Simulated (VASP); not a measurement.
Runs of VASP 6.6.1 on GaGe. The structure is that of space group F-43m (No. 216), or close to it. The cells are those of the table. 

```tsv
task	level	spin	cell	k mesh	cutoff (eV)	smearing	grid for exact exchange (PRECFOCK)	share of exact exchange	second try	screening parameter	gap on the mesh (eV)	pressure (GPa)
relaxation of cell and atoms	PBEsol	off	relaxed to 10 GPa from a = 4.098 Å, angles 60.0°, 2 atoms	8 × 8 × 8	500	fermi-dirac 0.05 eV	-	-	-	-	none	10.1
relaxation of cell and atoms	PBEsol	off	relaxed to 20 GPa from a = 4.098 Å, angles 60.0°, 2 atoms	8 × 8 × 8	500	fermi-dirac 0.05 eV	-	-	-	-	none	20.2
relaxation of cell and atoms	PBEsol	off	relaxed to 5 GPa from a = 4.098 Å, angles 60.0°, 2 atoms	8 × 8 × 8	500	fermi-dirac 0.05 eV	-	-	-	-	none	5.0
relaxation of cell and atoms	PBEsol	off	relaxed to 30 GPa from a = 4.098 Å, angles 60.0°, 2 atoms	8 × 8 × 8	500	fermi-dirac 0.05 eV	-	-	-	-	none	30.0
single point	PBEsol	off	a = 4.098, b = 4.098, c = 4.057 Å, angles 60.3, 60.3, 60.7°, 2 atoms	8 × 8 × 8	500	fermi-dirac 0.05 eV	-	-	-	-	none	-2.4
single point	PBEsol	off	a = 3.749 Å, angles 60.0°, 2 atoms	8 × 8 × 8	500	fermi-dirac 0.05 eV	-	-	-	-	none	20.1
single point	r2SCAN	off	a = 4.179 Å, angles 60.0°, 2 atoms	8 × 8 × 8	550	fermi-dirac 0.05 eV	-	-	-	-	none	(a)
single point	PBE	off	a = 4.139, b = 4.139, c = 4.098 Å, angles 60.3, 60.3, 59.3°, 2 atoms	7 × 7 × 7	500	fermi-dirac 0.05 eV	-	-	-	-	none	-0.7
single point	PBE-based global hybrid with 50 % exact exchange	off	a = 4.098 Å, angles 60.0°, 2 atoms	5 × 5 × 5	500	fermi-dirac 0.05 eV	Normal	0.5	timeout	-	none	-3.2
single point	BLYP	non-collinear, zero start, SOC	a = 4.098 Å, angles 60.0°, 2 atoms	8 × 8 × 8	520	fermi-dirac 0.02 eV	-	-	-	-	-	3.4
single point	PBE	off	a = 4.098 Å, angles 60.0°, 2 atoms	8 × 8 × 8	500	gaussian 0.024 eV	-	-	-	-	none	0.2
single point	HSE06	off	a = 4.179 Å, angles 60.0°, 2 atoms	6 × 6 × 6	520	fermi-dirac 0.05 eV	Normal	0.25	-	0.2079 1/Å	none	(b)
```

Alike in all rows: potentials or basis VASP PAW PBE potentials, release 64 (Ge_d, Ga_d).

**Question.** Fill in the values left out.

**Answer.** (a) -4.6; (b) -3.7.

Caveats: some runs use coarse meshes; an odd number of electrons without spin polarisation forces a metal (at least some runs); a magnetic or distorted state may lie lower (at least some runs); the PAW data sets were made with another functional, which shifts forces and pressure a little (at least some runs); the cell is relaxed towards a set pressure, so the run minimises the enthalpy, not the energy (at least some runs); the cell stands under pressure (at least some runs); the cell stands under tension (at least some runs).

A k mesh can miss the band edges, and rows without SOC leave out spin-orbit coupling on Ga, Ge.

A gap of «none» marks levels without a gap at the run's occupations.

Run times: 12 timed runs behind this (inputs of 2 atoms) took 17 s to 67 min of wall time each (median 79 s), on 1 to 8 MPI ranks of various AMD EPYC and Intel Xeon processors. For example: PBE single point (2 runs), 17 to 23 s each on one MPI rank; PBEsol single point (2 runs), 20 to 84 s each on one MPI rank; r2SCAN single point, 74 s on one MPI rank; PBEsol cell relaxation (4 runs), 57 s to 2.4 min each on one MPI rank; BLYP single point with spin-orbit coupling, 3.9 min on 4 MPI ranks; HSE06 single point, 67 min on 2 MPI ranks. Launch command of the longest: `mpirun -np 2 vasp_std > vasp.out`. The times give a sense of scale, and aren't a controlled comparison. The hosts were shared, so the times are rough.
